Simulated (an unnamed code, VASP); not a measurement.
# Two plane-wave programs on Ga4AsN3

```xyz
8
Lattice="5.5371 0.0000 0.0225 0.0000 3.3705 0.0000 0.0239 0.0000 5.9103" Properties=species:S:1:pos:R:3 pbc="T T T"
N    -0.0194    0.0000    1.8828
N     0.0325    1.6853    5.0138
N     2.7385    1.6853    1.0137
As    2.8406    0.0000    3.9025
Ga    1.9659    0.0000    1.7528
Ga    1.9645    1.6853    5.1811
Ga    4.7654    1.6853    1.0060
Ga    5.1876    0.0000    3.9673
```

Alike in both runs: task single point; functional r2SCAN; k mesh 6 × 8 × 4; occupations fermi-dirac, width 0.02 eV; no spin polarisation.

|  | VASP | unnamed code |
| --- | --- | --- |
| version | VASP 6.6.1 | unnamed code |
| potentials or method | VASP PAW PBE potentials, release 64 (N, As, Ga_d) | plane waves, PAW |
| plane-wave cutoff (eV) | 660 | 500 |
| valence electrons in the cell | 72 | 82 |

|  | VASP | unnamed code | unnamed code less VASP |
| --- | --- | --- | --- |
| pressure (GPa) | 0.6 | 0.0 | -0.62 |
| traceless stress, the component that is largest in VASP (GPa) | -0.06 | -0.04 | +0.024 |
| rms of the force components (eV/Å) | 0.017 | 0.005 | -0.0124 |

VASP's potentials were made for PBE, not for r2SCAN. Atom by atom the forces differ by 0.017 eV/Å (rms over components). The functional is the same, so the differences come from potentials, cutoffs and numerics. VASP's potentials hold 72 valence electrons a cell and the unnamed code's 82, so a difference there can come from the potentials and not from the codes.

Run times:

|  | VASP | unnamed code |
| --- | --- | --- |
| wall time | not given | 42 s |
| run on | 1 core | 4 threads |
| processor | Intel Xeon 6975P-C (Granite Rapids) | AMD EPYC 7R43 (Zen 3) |
| launch command | `mpirun -np 1 vasp_std > vasp.out` | `dft run input.yaml --threads 4 --pin off --max-ram 6451MiB --backend cpu --events-out ev --progress --plain --runs-dir out` |

Each time is that of a single run on a host shared with other jobs, which can slow it. A time includes anything else that the run computed. The unnamed code was a development build.
